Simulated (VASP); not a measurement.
# Te2Mo in VASP: notebook

Aim: see how the results for Te2Mo move with the level of theory and the settings. Levels: PBE, BLYP+D3(BJ), LDA. Tasks: single point.

Everything below comes from runs of VASP 6.6.1. Logs are shortened: lines on timing, memory, paths and dates and some standing lists are left out, and cuts for length are marked.

## Step 1: The cell of the first run

The cell holds a slab with vacuum, 6 atoms: a = 6.276 Å, b = 3.433 Å, c = 35.687 Å, α = 90.00°, β = 90.14°, γ = 90.00°.

## Step 2: Single point, PBE

File INCAR:

```
SYSTEM = Te2Mo
ALGO = Normal ; EDIFF = 1E-6
ENCUT = 520 ; GGA = PE
ISIF = 2 ; ISMEAR = -1
LASPH = .TRUE. ; LCHARG = .FALSE.
LREAL = .FALSE. ; LWAVE = .FALSE.
NBANDS = 35 ; NELM = 100
PREC = Accurate ; SIGMA = 0.05
```

File KPOINTS:

```
k-points
0
G
  4 8 1
  0 0 0
```

File POSCAR:

```
Te2Mo
1.0
    6.2756307866      0.0000000000      0.0000000000
    0.0000000000      3.4333648200      0.0000000000
   -0.0845824159      0.0000000000     35.6869671492
Te Mo
4 2
Direct
    0.4292511000      0.7500000000      0.5407035800
    0.5707489000      0.2500000000      0.4592964200
    0.9208478700      0.2500000000      0.5565273200
    0.0791521300      0.7500000000      0.4434726800
    0.1813475600      0.2500000000      0.4974653700
    0.8186524400      0.7500000000      0.5025346300
```

Potentials or basis: VASP PAW PBE potentials, release 64 (Te, Mo_sv).

Command:

```
cat potpaw_PBE.64/Te/POTCAR potpaw_PBE.64/Mo_sv/POTCAR > POTCAR
mpirun -np 1 vasp_std > vasp.out
```

OUTCAR:

```text
SYSTEM = Te2Mo
   EDIFF = 1E-6
   ENCUT = 520
   GGA = PE
   ISIF = 2
   ISMEAR = -1
   LASPH = .TRUE.
   LREAL = .FALSE.
   NELM = 100
   PREC = Accurate

 ion  position               nearest neighbor table
   1  0.429  0.750  0.541-   5 2.78   5 2.78   6 2.80   2 3.49   2 3.49   3 3.57   3 3.57   3 3.67
                             3 3.67
   2  0.571  0.250  0.459-   6 2.78   6 2.78   5 2.80   1 3.49   1 3.49   4 3.57   4 3.57   4 3.67
                             4 3.67
   3  0.921  0.250  0.557-   6 2.66   6 2.66   5 2.67   1 3.57   1 3.57   1 3.67   1 3.67
   4  0.079  0.750  0.443-   5 2.66   5 2.66   6 2.67   2 3.57   2 3.57   2 3.67   2 3.67
   5  0.181  0.250  0.497-   4 2.66   4 2.66   3 2.67   1 2.78   1 2.78   2 2.80   6 2.86   6 2.86

   6  0.819  0.750  0.503-   3 2.66   3 2.66   4 2.67   2 2.78   2 2.78   1 2.80   5 2.86   5 2.86

  LATTYP: Found a simple monoclinic cell.
 ALAT       =     6.2756307866
 B/A-ratio  =     0.5470947761
 C/A-ratio  =     5.6866104138
 COS(beta)  =    -0.0023701139

  Lattice vectors:

 A1 = (   6.2756307866,   0.0000000000,   0.0000000000)
 A2 = (   0.0000000000,   3.4333648200,   0.0000000000)
 A3 = (  -0.0845824159,   0.0000000000,  35.6869671492)

Analysis of symmetry for initial positions (statically):
=====================================================================
 Subroutine PRICEL returns:
 Original cell was already a primitive cell.

 Routine SETGRP: Setting up the symmetry group for a
 simple monoclinic supercell.

 Subroutine GETGRP returns: Found  4 space group operations
 (whereof  2 operations were pure point group operations)
 out of a pool of  4 trial point group operations.

The static configuration has the point symmetry S_2 .
 The point group associated with its full space group is C_2h.

Analysis of symmetry for dynamics (positions and initial velocities):
=====================================================================
 Subroutine PRICEL returns:
 Original cell was already a primitive cell.

 Routine SETGRP: Setting up the symmetry group for a
 simple monoclinic supercell.

 Subroutine GETGRP returns: Found  4 space group operations
 (whereof  2 operations were pure point group operations)
 out of a pool of  4 trial point group operations.

The dynamic configuration has the point symmetry S_2 .
 The point group associated with its full space group is C_2h.

 Subroutine INISYM returns: Found  4 space group operations
 (whereof  2 operations are pure point group operations),
 and found     1 'primitive' translations

----------------------------------------------------------------------------------------

                                     Primitive cell

  volume of cell :     768.9303

  direct lattice vectors                    reciprocal lattice vectors
     6.275630787  0.000000000  0.000000000     0.159346532  0.000000000  0.000377670
     0.000000000  3.433364820  0.000000000     0.000000000  0.291259465  0.000000000
    -0.084582416  0.000000000 35.686967149     0.000000000  0.000000000  0.028021434

  length of vectors
     6.275630787  3.433364820 35.687067384     0.159346979  0.291259465  0.028021434

  position of ions in fractional coordinates (direct lattice)
     0.429251100  0.750000000  0.540703580
     0.570748900  0.250000000  0.459296420
     0.920847870  0.250000000  0.556527320
     0.079152130  0.750000000  0.443472680
     0.181347560  0.250000000  0.497465370
     0.818652440  0.750000000  0.502534630

  ion indices of the primitive-cell ions
   primitive index   ion index
                 1           1
                 2           2
                 3           3
                 4           4
                 5           5
                 6           6

----------------------------------------------------------------------------------------

 KPOINTS: k-points

Automatic generation of k-mesh.
 Grid dimensions read from file:
 generate k-points for:    4    8    1

 Generating k-lattice:

  Cartesian coordinates                     Fractional coordinates (reciprocal lattice)
     0.039836633  0.000000000  0.000094418     0.250000000  0.000000000  0.000000000
     0.000000000  0.036407433  0.000000000     0.000000000  0.125000000  0.000000000
     0.000000000  0.000000000  0.028021434     0.000000000  0.000000000  1.000000000

  Length of vectors
     0.039836745  0.036407433  0.028021434

  Shift w.r.t. Gamma in fractional coordinates (k-lattice)
     0.000000000  0.000000000  0.000000000

 Subroutine IBZKPT returns following result:
 ===========================================

 Found     15 irreducible k-points:

 Following reciprocal coordinates:
            Coordinates               Weight
  0.000000  0.000000  0.000000      1.000000
  0.250000  0.000000  0.000000      2.000000
  0.500000  0.000000  0.000000      1.000000
  0.000000  0.125000  0.000000      2.000000
  0.250000  0.125000  0.000000      4.000000
[... 64 lines left out ...]
   NGX = 23   NGY = 13   NGZ =133

 number of electron      51.9999997 magnetization

 Free energy of the ion-electron system (eV)
  ---------------------------------------------------
  ext. energy  EPLUGINS =         0.00000000
  ---------------------------------------------------
  free energy    TOTEN  =       -35.85799641 eV

  energy without entropy =      -35.84932304  energy(sigma->0) =      -35.85365973

 E-fermi :  -2.0811     XC(G=0):  -2.3649

 val. band max:       -2.2226490048   @ k =   0.0000   0.1250   0.0000
 cond. band min:      -2.0750420905   @ k =   0.0000   0.1250   0.0000
 fundamental gap:      0.1476069143
 Fermi energy:        -2.0810740631

 k-point     1 :       0.0000    0.0000    0.0000
  band No.  band energies     occupation
      1     -63.0428      2.00000
      2     -62.9743      2.00000
      3     -37.3254      2.00000
      4     -37.2595      2.00000
      5     -37.2064      2.00000
      6     -37.0735      2.00000
[... 27 lines left out ...]
     34       1.5536      0.00000
     35       1.8570      0.00000

 k-point     2 :       0.2500    0.0000    0.0000
  band No.  band energies     occupation
      1     -63.0426      2.00000
      2     -62.9745      2.00000
      3     -37.3208      2.00000
      4     -37.2590      2.00000
      5     -37.2065      2.00000
      6     -37.0740      2.00000
[... 27 lines left out ...]
     34       1.7323      0.00000
     35       2.0719      0.00000

 k-point     3 :       0.5000    0.0000    0.0000
  band No.  band energies     occupation
      1     -63.0424      2.00000
      2     -62.9746      2.00000
      3     -37.3161      2.00000
      4     -37.2586      2.00000
      5     -37.2066      2.00000
      6     -37.0744      2.00000
[... 27 lines left out ...]
     34       1.8278      0.00000
     35       2.4837      0.00000

 k-point     4 :       0.0000    0.1250    0.0000
  band No.  band energies     occupation
      1     -63.0391      2.00000
      2     -62.9759      2.00000
      3     -37.3268      2.00000
      4     -37.2825      2.00000
      5     -37.1989      2.00000
      6     -37.0960      2.00000
[... 27 lines left out ...]
     34       1.4408      0.00000
     35       2.1108      0.00000

 k-point     5 :       0.2500    0.1250    0.0000
  band No.  band energies     occupation
      1     -63.0390      2.00000
      2     -62.9760      2.00000
      3     -37.3233      2.00000
      4     -37.2826      2.00000
      5     -37.1988      2.00000
      6     -37.0965      2.00000
[... 296 lines left out ...]
 k-point    13 :       0.0000    0.5000    0.0000
  band No.  band energies     occupation
      1     -63.0015      2.00000
      2     -63.0015      2.00000
      3     -37.3858      2.00000
      4     -37.3858      2.00000
      5     -37.1480      2.00000
      6     -37.1480      2.00000
[... 27 lines left out ...]
     34       1.7473      0.00000
     35       3.4505      0.00000

 k-point    14 :       0.2500    0.5000    0.0000
  band No.  band energies     occupation
      1     -63.0015      2.00000
      2     -63.0015      2.00000
      3     -37.3879      2.00000
      4     -37.3879      2.00000
      5     -37.1475      2.00000
      6     -37.1475      2.00000
[... 27 lines left out ...]
     34       1.6106      0.00000
     35       3.0603      0.00000

 k-point    15 :       0.5000    0.5000    0.0000
  band No.  band energies     occupation
      1     -63.0015      2.00000
      2     -63.0015      2.00000
      3     -37.3899      2.00000
      4     -37.3899      2.00000
      5     -37.1471      2.00000
      6     -37.1471      2.00000
[... 27 lines left out ...]
     34       1.5547      0.00000
     35       2.6019      0.00000

------------------------ aborting loop because EDIFF is reached ----------------------------------------

  FORCE on cell =-STRESS in cart. coord.  units (eV):
  Direction    XX          YY          ZZ          XY          YZ          ZX
  --------------------------------------------------------------------------------------
  -------------------------------------------------------------------------------------
  Total        4.6193259      3.7776729      5.3022358      0.0000000      0.0000000      0.1015552
  in kB        9.6250326      7.8713269     11.0479739      0.0000000      0.0000000      0.2116049
  external PRESSURE =       9.5147778 kB  Pullay stress =       0.0000000 kB

 VOLUME and BASIS-vectors are now :
 -----------------------------------------------------------------------------
  energy-cutoff  :      520.00
  volume of cell :      768.93
      direct lattice vectors                 reciprocal lattice vectors
     6.275630787  0.000000000  0.000000000     0.159346532  0.000000000  0.000377670
     0.000000000  3.433364820  0.000000000     0.000000000  0.291259465  0.000000000
    -0.084582416  0.000000000 35.686967149     0.000000000  0.000000000  0.028021434

 POSITION                                       TOTAL-FORCE (eV/Angst)
 -----------------------------------------------------------------------------------
      2.64809      2.57502     19.29607         0.095728      0.000000      0.486703
      3.54296      0.85834     16.39090        -0.095728      0.000000     -0.486703
      5.73183      0.85834     19.86077        -0.033505     -0.000000      0.971975
      0.45922      2.57502     15.82619         0.033505      0.000000     -0.971975
      1.09599      0.85834     17.75303         0.231710     -0.000000      0.061643
      5.09505      2.57502     17.93394        -0.231710      0.000000     -0.061643
 -----------------------------------------------------------------------------------
    total drift:                                0.000000     -0.000000     -0.000000

  FREE ENERGIE OF THE ION-ELECTRON SYSTEM (eV)
  ---------------------------------------------------
  free  energy   TOTEN  =       -35.8579964121 eV

  energy  without entropy=      -35.8493230388  energy(sigma->0) =      -35.85365973
```

It took 6.7 min on 1 thread of Intel Xeon 6975P-C (Granite Rapids), shared host; peak memory 0.88 GiB.

What came out:

```
Free energy            : -35.8580 eV
Largest force          : 0.973 eV/Å
Band gap on the k mesh : zero (bands 26 and 27 overlap by 0.21 eV)
```

Forces in eV/Å, atoms in the order of the input:
```
Te   0.096  0.000  0.487
Te  -0.096  0.000 -0.487
Te  -0.034  0.000  0.972
Te   0.034  0.000 -0.972
Mo   0.232  0.000  0.062
Mo  -0.232  0.000 -0.062
```

Caveat: there is no dipole correction, which matters where the two faces differ; spin-orbit coupling is left out, which moves the levels of the heavy elements.

## Step 3: Single point, BLYP+D3(BJ)

This run uses another cell than the first one.

File INCAR:

```
SYSTEM = Te2Mo
PREC = Accurate ; ENCUT = 520
EDIFF = 1E-6 ; ISMEAR = -1
SIGMA = 0.05 ; LREAL = .FALSE.
LASPH = .TRUE. ; NELM = 80
ALGO = Normal ; ISIF = 2
LWAVE = .FALSE. ; LCHARG = .FALSE.
GGA = B5 ; ALDAX = 1.0
AGGAX = 1.0 ; AGGAC = 1.0
ALDAC = 0.0 ; IVDW = 12
VDW_S6 = 1.0 ; VDW_S8 = 2.6996
VDW_A1 = 0.4298 ; VDW_A2 = 4.2359
NBANDS = 35
```

File KPOINTS:

```
Automatic mesh
0
G
  4 8 1
  0 0 0
```

POSCAR, as its differences from that of step 2:

```diff
@@ -2,5 +2,5 @@
 1.0
-    6.2756307866      0.0000000000      0.0000000000
-    0.0000000000      3.4333648200      0.0000000000
-   -0.0845824159      0.0000000000     35.6869671492
+    6.3189123666      0.0000000000      0.0000000000
+    0.0000000000      3.4570439464      0.0000000000
+   -0.0851657613      0.0000000000     35.9330919416
 Te Mo
```

Potentials or basis: VASP PAW PBE potentials, release 64 (Te, Mo_sv).

Command:

```
cat potpaw_PBE.64/Te/POTCAR potpaw_PBE.64/Mo_sv/POTCAR > POTCAR
mpirun -np 1 vasp_std > vasp.out
```

It took 10 min on 1 thread of Intel Xeon 6975P-C (Granite Rapids), shared host; peak memory 0.93 GiB.

Results (log left out):

```yaml
Free_energy: -36.1149 eV
Largest_force: 0.864 eV/Å
Band_gap_on_the_k_mesh: zero (bands 26 and 27 overlap by 0.19 eV)
Dispersion_energy_per_atom: -0.967 eV
```

Forces in eV/Å, atoms in the order of the input:
```
Te   0.035  0.000  0.509
Te  -0.035  0.000 -0.509
Te  -0.037  0.000  0.863
Te   0.037  0.000 -0.863
Mo   0.253  0.000  0.071
Mo  -0.253  0.000 -0.071
```

Levels at points of the mesh, in eV from the Fermi level:
| k point | band 23 | band 24 | band 25 | band 26 | band 27 | band 28 | band 29 | band 30 |
| --- | --- | --- | --- | --- | --- | --- | --- | --- |
| (0.00, 0.00, 0.00) | -0.96 | -0.62 | -0.30 | 0.19 | 0.66 | 1.07 | 1.74 | 2.18 |
| (0.50, 0.00, 0.00) | -1.28 | -0.82 | -0.80 | -0.67 | 0.12 | 1.11 | 1.48 | 1.85 |
| (0.00, 0.50, 0.00) | -1.61 | -1.61 | -1.40 | -1.40 | 1.19 | 1.19 | 1.48 | 1.48 |
| (0.50, 0.50, 0.00) | -1.71 | -1.71 | -0.81 | -0.81 | 1.10 | 1.10 | 1.93 | 1.93 |

Caveat: there is no dipole correction, which matters where the two faces differ; the PAW data sets were made with another functional, which shifts forces and pressure a little; spin-orbit coupling is left out, which moves the levels of the heavy elements.

## Step 4: Single point, PBE

This run uses another cell than the first one.

File INCAR:

```
SYSTEM = Te2Mo
  PREC = Accurate
  ENCUT = 520
  EDIFF = 1E-6
  ISMEAR = -1
  SIGMA = 0.05
  LREAL = .False.
  LASPH = .True.
  NELM = 80
  ALGO = Normal
  ISIF = 2
  LWAVE = .False.
  LCHARG = .False.
  GGA = PE
  NBANDS = 35
```

File KPOINTS:

```
Automatic mesh
0
Gamma
  4 8 1
  0 0 0
```

POSCAR is that of step 3.

Command:

```
cat potpaw_PBE.64/Te/POTCAR potpaw_PBE.64/Mo_sv/POTCAR > POTCAR
mpirun -np 1 vasp_std > vasp.out
```

Wall time 7.2 min (1 thread of Intel Xeon 6975P-C (Granite Rapids), shared host); peak memory 0.89 GiB.

Results (log left out):

| Item | Value |
| --- | --- |
| Free energy | -35.9314 eV |
| Largest force | 0.603 eV/Å |
| Band gap on the k mesh | zero (bands 26 and 27 overlap by 0.19 eV) |

Forces in eV/Å, atoms in the order of the input:
```
Te   0.071  0.000  0.274
Te  -0.071  0.000 -0.274
Te  -0.024  0.000  0.602
Te   0.024  0.000 -0.602
Mo   0.148  0.000  0.037
Mo  -0.148  0.000 -0.037
```

Levels at points of the mesh, in eV from the Fermi level:
| k point | band 22 | band 23 | band 24 | band 25 | band 26 | band 27 | band 28 | band 29 | band 30 | band 31 |
| --- | --- | --- | --- | --- | --- | --- | --- | --- | --- | --- |
| (0.00, 0.00, 0.00) | -1.30 | -0.96 | -0.60 | -0.30 | 0.19 | 0.66 | 1.12 | 1.76 | 2.17 | 2.34 |
| (0.50, 0.00, 0.00) | -1.32 | -1.27 | -0.81 | -0.80 | -0.66 | 0.11 | 1.14 | 1.50 | 1.88 | 2.93 |
| (0.00, 0.50, 0.00) | -2.59 | -1.62 | -1.62 | -1.41 | -1.41 | 1.22 | 1.22 | 1.48 | 1.48 | 2.06 |
| (0.50, 0.50, 0.00) | -2.32 | -1.73 | -1.73 | -0.85 | -0.85 | 1.14 | 1.14 | 1.95 | 1.95 | 2.37 |

Caveat: there is no dipole correction, which matters where the two faces differ; spin-orbit coupling is left out, which moves the levels of the heavy elements.

## Step 5: Single point, LDA

This run uses another cell than the first one.

File INCAR:

```
  PREC = Accurate
  ENCUT = 520
  EDIFF = 1E-7
  ISMEAR = -1
  SIGMA = 0.05
  LREAL = False
  LASPH = True
  NELM = 100
  ALGO = Normal
  ISIF = 2
  LWAVE = False
  LCHARG = True
  GGA = CA
  LELF = True
  LVHAR = True
  NBANDS = 35
```

File KPOINTS:

```
Automatic mesh
0
Gamma
  4 8 1
```

POSCAR, as its differences from that of step 4:

```diff
@@ -2,5 +2,5 @@
 1.0
-    6.3189123666      0.0000000000      0.0000000000
-    0.0000000000      3.4570439464      0.0000000000
-   -0.0851657613      0.0000000000     35.9330919416
+    6.3616090156      0.0000000000      0.0000000000
+    0.0000000000      3.4804030600      0.0000000000
+   -0.0857412231      0.0000000000     36.1758904685
 Te Mo
```

Potentials or basis: VASP PAW LDA potentials, release 64 (Te, Mo_sv).

Command:

```
cat potpaw_LDA.64/Te/POTCAR potpaw_LDA.64/Mo_sv/POTCAR > POTCAR
mpirun -np 1 vasp_std > vasp.out
```

Wall time 9.6 min (1 thread of AMD EPYC 9R45 (Zen 5), shared host); peak memory 0.73 GiB.

Results (log left out):

```
Free energy            : -40.7319 eV
Largest force          : 0.430 eV/Å
Band gap on the k mesh : zero (bands 26 and 27 overlap by 0.18 eV)
```

Forces on the atoms (eV/Å):
```
Te   0.011  0.000 -0.374
Te  -0.011  0.000  0.374
Te  -0.004  0.000 -0.430
Te   0.004  0.000  0.430
Mo  -0.040  0.000 -0.011
Mo   0.040  0.000  0.011
```

Levels at points of the mesh, in eV from the Fermi level:
```csv
k point,band 23,band 24,band 25,band 26,band 27,band 28,band 29,band 30
"(0.00, 0.00, 0.00)",-0.92,-0.58,-0.28,0.18,0.65,1.10,1.72,2.12
"(0.50, 0.00, 0.00)",-1.22,-0.77,-0.76,-0.64,0.11,1.09,1.47,1.80
"(0.00, 0.50, 0.00)",-1.56,-1.56,-1.36,-1.36,1.17,1.17,1.44,1.44
"(0.50, 0.50, 0.00)",-1.68,-1.68,-0.80,-0.80,1.08,1.08,1.92,1.92
```

Caveat: there is no dipole correction, which matters where the two faces differ; spin-orbit coupling is left out, which moves the levels of the heavy elements.

## Step 6: Summary

| level | potentials or basis | cell | gap on the mesh (eV) | largest force (eV/Å) |
| --- | --- | --- | --- | --- |
| PBE | VASP PAW PBE potentials, release 64 (Te, Mo_sv) | a = 6.276, b = 3.433, c = 35.687 Å, angles 90.0, 90.1, 90.0°, 6 atoms | none | 0.97 |
| BLYP+D3(BJ) | VASP PAW PBE potentials, release 64 (Te, Mo_sv) | a = 6.319, b = 3.457, c = 35.933 Å, angles 90.0, 90.1, 90.0°, 6 atoms | none | 0.86 |
| PBE | VASP PAW PBE potentials, release 64 (Te, Mo_sv) | a = 6.319, b = 3.457, c = 35.933 Å, angles 90.0, 90.1, 90.0°, 6 atoms | none | 0.60 |
| LDA | VASP PAW LDA potentials, release 64 (Te, Mo_sv) | a = 6.362, b = 3.480, c = 36.176 Å, angles 90.0, 90.1, 90.0°, 6 atoms | none | 0.43 |

Alike in all rows: task single point; no spin polarisation; k mesh 4 × 8 × 1; cutoff (eV) 520; smearing fermi-dirac 0.05 eV.

Caveats: there is no dipole correction, which matters where the two faces differ; spin-orbit coupling is left out, which moves the levels of the heavy elements; the PAW data sets were made with another functional, which shifts forces and pressure a little (at least some runs).

Total energies depend on the potentials used, so only differences within one code and one set of settings carry meaning.

The gap in the log of VASP goes by the Fermi energy; the results here count the filled bands.